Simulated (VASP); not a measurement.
ZrC4:

```
Zr C
1.0
     4.23250    0.00000    0.00000
    -2.11625    3.66545    0.00000
     0.00000    0.00000    5.06947
Zr C
1 4
Direct
  0.00000 0.00000 0.50000
  0.50000 0.00000 0.00000
  0.00000 0.50000 0.00000
  0.50000 0.50000 0.00000
  0.00000 0.00000 0.00000
```

The cell was generated, and may not be a known phase.

- Program: VASP 6.6.1
- Task: relaxation of cell and atoms
- Functional: PBE
- Potentials or basis: VASP PAW PBE potentials, release 64 (Zr_sv, C)
- Cutoff: 600 eV
- k mesh: 6 × 6 × 4
- Occupations: gaussian, width 0.1 eV
- Spin: no spin polarisation

At the start: pressure -25.0 GPa; volume 15.73 Å³/atom.

Question: Where does the relaxation end?

Answer: Over 6 steps the energy falls by 582.9 meV/atom and the volume is 10.41 Å³/atom (-33.8 %); space group P6/mmm (No. 191, to 0.1 Å) before and after.

The path:
| step | energy change (eV) | largest force (eV/Å) | pressure (GPa) | volume (Å³) |
| --- | --- | --- | --- | --- |
| 1 | 0.0000 | 0.0000 | -24.97 | 78.65 |
| 2 | -2.8985 | 0.0000 | -2.60 | 53.83 |
| 3 | -2.9089 | 0.0000 | -0.74 | 52.82 |
| 4 | -2.9087 | 0.0000 | 0.20 | 52.37 |
| 5 | -2.9133 | 0.0000 | 0.02 | 52.18 |
| 6 | -2.9144 | 0.0000 | 0.18 | 52.04 |

Final structure:
```xyz
5
Lattice="3.7629 0.0000 0.0000 -1.8815 3.2588 0.0000 0.0000 0.0000 4.2436" Properties=species:S:1:pos:R:3 pbc="T T T"
Zr    0.0000    0.0000    2.1218
C     1.8815    0.0000    0.0000
C    -0.9407    1.6294    0.0000
C     0.9407    1.6294    0.0000
C     3.7629    0.0000    0.0000
```

Caveat: the volume moved by over 15 % at a fixed basis, so the end points are rough.

Time and hardware: the PBE cell relaxation behind this (5 atoms in its input) needed 2.3 min of wall time on one MPI rank of Intel Xeon 8481C. Command: `mpirun -np 1 vasp_std > vasp.out`. The host was shared with other jobs.
